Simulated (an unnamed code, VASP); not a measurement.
**C in VASP and in the unnamed code**

```
C
1.0
     4.26940    0.00000    0.00000
     0.00000    2.46492    0.00000
    -1.35120    0.00000    3.37395
C
4
Direct
  0.83337 0.00000 0.00011
  0.66663 0.50000 0.99989
  0.33337 0.50000 0.00011
  0.16663 0.00000 0.99989
```

Change from the starting cell: shear of c along a, cell held, atoms relaxed: +2.0 %.

Alike in both runs: task relaxation of the atoms; functional PBE; dispersion D3(BJ); k mesh 8 × 12 × 8; occupations gaussian, width 0.02 eV; no spin polarisation.

|  | VASP | unnamed code |
| --- | --- | --- |
| version | VASP 6.6.1 | unnamed code |
| potentials or method | VASP PAW PBE potentials, release 64 (C) | scalar-relativistic, plane waves, PAW |
| plane-wave cutoff (eV) | 520 | 420 |
| valence electrons in the cell | 16 | 16 |

```csv
,VASP,unnamed code,unnamed code less VASP
"gap on the k mesh at the Fermi level, each at its own relaxed structure (eV)",0.53,0.53,0.000
```

The unnamed code's warnings: stress scf threshold loose.

Time and hardware:

- unnamed code: 6 s of wall time on 1 thread of an Intel Xeon 6975P-C (Granite Rapids), started by `dft run input.yaml --threads 1 --pin off --max-ram 2560MiB --backend cpu --events-out ev --progress --plain --runs-dir out`.

Each time is that of a single run on a shared host, so it is rough. The unnamed code's time covers its whole relaxation, of 2 steps. The unnamed code was a development build.
